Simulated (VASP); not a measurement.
# AgO3 (ReO3 type) (Pm-3m) in VASP: single point with PBE

Aim: the single point of AgO3 (ReO3 type) with PBE.

Program: VASP 6.6.1. These are calculated values, not measurements. Logs are shortened: lines on timing, memory, paths and dates and some standing lists are left out, and cuts for length are marked.

### Step 1. The cell of the first run

The structure is cubic, space group Pm-3m (No. 221). The conventional cell has a = 3.998 Å, b = 3.998 Å, c = 3.998 Å, α = 90.00°, β = 90.00°, γ = 90.00°. Within 2.6 Å of Ag (site symmetry m-3m) lie 6 O at 2.00 Å. O (site symmetry 4/mmm) has 2 Ag at 2.00 Å within 2.6 Å.

### Step 2. Single point, PBE

Input file INCAR:

```
SYSTEM = AgO3
PREC = Accurate
ENCUT = 520
EDIFF = 1E-6
ISMEAR = -1
SIGMA = 0.06122561905347299
LREAL = .FALSE.
LASPH = .TRUE.
NELM = 100
ALGO = Normal
ISIF = 2
LWAVE = .FALSE.
LCHARG = .FALSE.
GGA = PE
NBANDS = 22
```

Input file KPOINTS:

```
Automatic mesh
0
G
  27 27 27
  0 0 0
```

Input file POSCAR:

```
AgO3
1.0
    3.9976289864      0.0000000000      0.0000000000
    0.0000000000      3.9976289864      0.0000000000
    0.0000000000      0.0000000000      3.9976289864
Ag O
1 3
Direct
    0.0000000000      0.0000000000      0.0000000000
    0.5000000000      0.0000000000      0.0000000000
    0.0000000000      0.5000000000      0.0000000000
    0.0000000000      0.0000000000      0.5000000000
```

Potentials or basis: VASP PAW PBE potentials, release 64 (Ag, O).

On the command line:

```bash
$ cat potpaw_PBE.64/Ag/POTCAR potpaw_PBE.64/O/POTCAR > POTCAR
$ mpirun -np 1 vasp_std > vasp.out
```

OUTCAR:

```text
SYSTEM = AgO3
   PREC = Accurate
   ENCUT = 520
   EDIFF = 1E-6
   ISMEAR = -1
   LREAL = .FALSE.
   LASPH = .TRUE.
   NELM = 100
   ISIF = 2
   GGA = PE

 ion  position               nearest neighbor table
   1  0.000  0.000  0.000-   2 2.00   3 2.00   4 2.00   4 2.00   3 2.00   2 2.00
   2  0.500  0.000  0.000-   1 2.00   1 2.00
   3  0.000  0.500  0.000-   1 2.00   1 2.00
   4  0.000  0.000  0.500-   1 2.00   1 2.00

  LATTYP: Found a simple cubic cell.
 ALAT       =     3.9976289864

  Lattice vectors:

 A1 = (   3.9976289864,   0.0000000000,   0.0000000000)
 A2 = (   0.0000000000,   3.9976289864,   0.0000000000)
 A3 = (   0.0000000000,   0.0000000000,   3.9976289864)

Analysis of symmetry for initial positions (statically):
=====================================================================
 Subroutine PRICEL returns:
 Original cell was already a primitive cell.

 Routine SETGRP: Setting up the symmetry group for a
 simple cubic supercell.

 Subroutine GETGRP returns: Found 48 space group operations
 (whereof 48 operations were pure point group operations)
 out of a pool of 48 trial point group operations.

The static configuration has the point symmetry O_h .

Analysis of symmetry for dynamics (positions and initial velocities):
=====================================================================
 Subroutine PRICEL returns:
 Original cell was already a primitive cell.

 Routine SETGRP: Setting up the symmetry group for a
 simple cubic supercell.

 Subroutine GETGRP returns: Found 48 space group operations
 (whereof 48 operations were pure point group operations)
 out of a pool of 48 trial point group operations.

The dynamic configuration has the point symmetry O_h .

 Subroutine INISYM returns: Found 48 space group operations
 (whereof 48 operations are pure point group operations),
 and found     1 'primitive' translations

----------------------------------------------------------------------------------------

                                     Primitive cell

  volume of cell :      63.8863

  direct lattice vectors                    reciprocal lattice vectors
     3.997628986  0.000000000  0.000000000     0.250148276  0.000000000  0.000000000
     0.000000000  3.997628986  0.000000000     0.000000000  0.250148276  0.000000000
     0.000000000  0.000000000  3.997628986     0.000000000  0.000000000  0.250148276

  length of vectors
     3.997628986  3.997628986  3.997628986     0.250148276  0.250148276  0.250148276

  position of ions in fractional coordinates (direct lattice)
     0.000000000  0.000000000  0.000000000
     0.500000000  0.000000000  0.000000000
     0.000000000  0.500000000  0.000000000
     0.000000000  0.000000000  0.500000000

  ion indices of the primitive-cell ions
   primitive index   ion index
                 1           1
                 2           2
                 3           3
                 4           4

----------------------------------------------------------------------------------------

 KPOINTS: Automatic mesh

Automatic generation of k-mesh.
 Grid dimensions read from file:
 generate k-points for:   27   27   27

 Generating k-lattice:

  Cartesian coordinates                     Fractional coordinates (reciprocal lattice)
     0.009264751  0.000000000  0.000000000     0.037037037  0.000000000  0.000000000
     0.000000000  0.009264751  0.000000000     0.000000000  0.037037037  0.000000000
     0.000000000  0.000000000  0.009264751     0.000000000  0.000000000  0.037037037

  Length of vectors
     0.009264751  0.009264751  0.009264751

  Shift w.r.t. Gamma in fractional coordinates (k-lattice)
     0.000000000  0.000000000  0.000000000

 Subroutine IBZKPT returns following result:
 ===========================================

 Found    560 irreducible k-points:

 Following reciprocal coordinates:
            Coordinates               Weight
  0.000000  0.000000  0.000000      1.000000
  0.037037  0.000000  0.000000      6.000000
  0.074074  0.000000  0.000000      6.000000
  0.111111  0.000000  0.000000      6.000000
  0.148148  0.000000  0.000000      6.000000
  0.185185  0.000000  0.000000      6.000000
[... 16 lines left out ...]
  0.333333  0.037037  0.000000     24.000000
  0.370370  0.037037  0.000000     24.000000
 [... further k-points ...]
   k-points           NKPTS =    560   k-points in BZ     NKDIM =    560   number of bands    NBANDS=     22
   number of dos      NEDOS =    301   number of ions     NIONS =      4
   total plane-waves  NPLWV =  27000
   dimension x,y,z NGX =    30 NGY =   30 NGZ =   30
   dimension x,y,z NGXF=    60 NGYF=   60 NGZF=   60
   ions per type =               1   3
   NGX,Y,Z   is equivalent  to a cutoff of  12.48, 12.48, 12.48 a.u.
   NGXF,Y,Z  is equivalent  to a cutoff of  24.95, 24.95, 24.95 a.u.
 SYSTEM =  AgO3
   PREC   = accura    normal or accurate (medium, high low for compatibility)
   ISTART =      0    job   : 0-new  1-cont  2-samecut
   ICHARG =      2    charge: 1-file 2-atom 10-const
   ISPIN  =      1    spin polarized calculation?
   LNONCOLLINEAR =      F non collinear calculations
   LSORBIT =      F    spin-orbit coupling
   LASPH  =      T    aspherical Exc in radial PAW
   ENCUT  =  520.0 eV  38.22 Ry    6.18 a.u.   7.43  7.43  7.43*2*pi/ulx,y,z
   NELM   =    100;   NELMIN=  2; NELMDL= -5     # of ELM steps
   EDIFF  = 0.1E-05   stopping-criterion for ELM
   LREAL  =      F    real-space projection
   EDIFFG = 0.1E-04   stopping-criterion for IOM
   NSW    =      0    number of steps for IOM
   IBRION =     -1    ionic relax: 0-MD 1-quasi-New 2-CG
   NFREE  =      0    steps in history (QN), initial steepest desc. (CG)
   ISIF   =      2    stress and relaxation
   ISYM   =      2    0-nonsym 1-usesym 2-fastsym
   POTIM  = 0.5000    time-step for ionic-motion
   TEBEG  =    0.0;   TEEND  =   0.0 temperature during run
   PSTRESS=    0.0 pullay stress
   NELECT =      29.0000    total number of electrons
   NUPDOWN=      -1.0000    fix difference up-down
   EMIN   =  10.00;   EMAX   =-10.00  energy-range for DOS
   EFERMI =   0.00;   METHOD = LEGACY
   ISMEAR =    -1;   SIGMA  =   0.06  broadening in eV -4-tet -1-fermi 0-gaus
   EFERMI_NEDOS =   21; number of points for ismear=-14 and -15
   IALGO  =     38    algorithm
   IMIX   =      4    mixing-type and parameters
     AMIX     =   0.40;   BMIX     =  1.00
     AMIX_MAG =   1.60;   BMIX_MAG =  1.00
  volume/ion in A,a.u.               =      15.97       107.78
  Fermi-wavevector in a.u.,A,eV,Ry     =   1.258167  2.377591 21.537813  1.582985
  Thomas-Fermi vector in A             =   2.391790
   LORBIT       =      0    0 simple, 1 ext, 2 COOP (PROOUT), +10 PAW based schemes
   GGA     = PE    functional components
   LHFCALC =     F    Hartree Fock is set to
   AEXX    =    0.0000 exact exchange contribution
   IVDW    =     0    specifies the selected vdW correction
   LEPSILON=     F    determine dielectric tensor
   LRPA    =     F    only Hartree local field effects (RPA)
 non-spin polarized calculation
  energy-cutoff  :      520.00
  volume of cell :       63.89
 maximum number of plane-waves:      1751
 NGX is ok and might be reduce to    30

 number of electron      28.9999977 magnetization

 Free energy of the ion-electron system (eV)
  ---------------------------------------------------
  ext. energy  EPLUGINS =         0.00000000
  ---------------------------------------------------
  free energy    TOTEN  =       -12.76904744 eV

  energy without entropy =      -12.63566277  energy(sigma->0) =      -12.70235511

 E-fermi :  -0.7976     XC(G=0):  -8.8100

 val. band max:       -0.7980536947   @ k =   0.4074   0.1111   0.0000
 cond. band min:      -0.7968425183   @ k =   0.3704   0.2593   0.0741
 fundamental gap:      0.0012111764
 Fermi energy:        -0.7975732769

 k-point     1 :       0.0000    0.0000    0.0000
  band No.  band energies     occupation
      1     -18.1731      2.00000
      2     -17.3515      2.00000
      3     -17.3515      2.00000
      4      -5.1693      2.00000
      5      -5.1693      2.00000
      6      -5.1693      2.00000
[... 14 lines left out ...]
     21      14.1114      0.00000
     22      15.3997      0.00000

 k-point     2 :       0.0370    0.0000    0.0000
  band No.  band energies     occupation
      1     -18.1689      2.00000
      2     -17.3514      2.00000
      3     -17.3497      2.00000
      4      -5.1800      2.00000
      5      -5.1800      2.00000
      6      -5.1692      2.00000
[... 14 lines left out ...]
     21      14.1289      0.00000
     22      15.3983      0.00000

 k-point     3 :       0.0741    0.0000    0.0000
  band No.  band energies     occupation
      1     -18.1567      2.00000
      2     -17.3509      2.00000
      3     -17.3440      2.00000
      4      -5.2107      2.00000
      5      -5.2107      2.00000
      6      -5.1690      2.00000
[... 14 lines left out ...]
     21      14.1806      0.00000
     22      15.3941      0.00000

 k-point     4 :       0.1111    0.0000    0.0000
  band No.  band energies     occupation
      1     -18.1371      2.00000
      2     -17.3500      2.00000
      3     -17.3345      2.00000
      4      -5.2573      2.00000
      5      -5.2573      2.00000
      6      -5.1979      2.00000
[... 14 lines left out ...]
     21      14.2652      0.00000
     22      15.3879      0.00000

 k-point     5 :       0.1481    0.0000    0.0000
  band No.  band energies     occupation
      1     -18.1112      2.00000
      2     -17.3489      2.00000
      3     -17.3213      2.00000
      4      -5.6056      2.00000
      5      -5.3148      2.00000
      6      -5.3148      2.00000
[... 417 lines left out ...]
 k-point    22 :       0.2963    0.0370    0.0000
  band No.  band energies     occupation
      1     -17.9785      2.00000
      2     -17.3419      2.00000
      3     -17.2340      2.00000
      4      -7.0185      2.00000
      5      -5.5772      2.00000
      6      -5.5661      2.00000
[... 14 lines left out ...]
     21      14.9020      0.00000
     22      15.3651      0.00000

 k-point    23 :       0.3333    0.0370    0.0000
  band No.  band energies     occupation
      1     -17.9500      2.00000
      2     -17.3406      2.00000
      3     -17.2077      2.00000
      4      -7.2841      2.00000
      5      -5.6292      2.00000
      6      -5.6182      2.00000
[... 14 lines left out ...]
     21      15.0393      0.00000
     22      15.3768      0.00000

 k-point    24 :       0.3704    0.0370    0.0000
  band No.  band energies     occupation
      1     -17.9260      2.00000
      2     -17.3394      2.00000
      3     -17.1828      2.00000
      4      -7.5040      2.00000
      5      -5.6728      2.00000
      6      -5.6617      2.00000
[... 14 lines left out ...]
     21      15.1527      0.00000
     22      15.3995      0.00000

 [... further k-points ...]
[... 5 lines left out ...]
  --------------------------------------------------------------------------------------
  -------------------------------------------------------------------------------------
  Total        0.7191081      0.7191081      0.7191081      0.0000000      0.0000000      0.0000000
  in kB       18.0342187     18.0342187     18.0342187      0.0000000      0.0000000      0.0000000
  external PRESSURE =      18.0342187 kB  Pullay stress =       0.0000000 kB

 VOLUME and BASIS-vectors are now :
 -----------------------------------------------------------------------------
  energy-cutoff  :      520.00
  volume of cell :       63.89
      direct lattice vectors                 reciprocal lattice vectors
     3.997628986  0.000000000  0.000000000     0.250148276  0.000000000  0.000000000
     0.000000000  3.997628986  0.000000000     0.000000000  0.250148276  0.000000000
     0.000000000  0.000000000  3.997628986     0.000000000  0.000000000  0.250148276

 POSITION                                       TOTAL-FORCE (eV/Angst)
 -----------------------------------------------------------------------------------
      0.00000      0.00000      0.00000         0.000000      0.000000      0.000000
      1.99881      0.00000      0.00000         0.000000      0.000000      0.000000
      0.00000      1.99881      0.00000         0.000000      0.000000      0.000000
      0.00000      0.00000      1.99881         0.000000      0.000000      0.000000
 -----------------------------------------------------------------------------------
    total drift:                                0.000000      0.000000      0.000000

  FREE ENERGIE OF THE ION-ELECTRON SYSTEM (eV)
  ---------------------------------------------------
  free  energy   TOTEN  =       -12.7690474403 eV

  energy  without entropy=      -12.6356627717  energy(sigma->0) =      -12.70235511
```

Wall time 17 min (1 thread of Intel Xeon 8481C, shared host); peak memory 0.72 GiB.

Results:

| Item | Value |
| --- | --- |
| Free energy | -12.7690 eV |
| Pressure | 1.8 GPa |
| Band gap on the k mesh | zero (an odd number of electrons rules out a gap without spin polarisation) |

Caveat: an odd number of electrons without spin polarisation forces a metal; a magnetic or distorted state may lie lower.
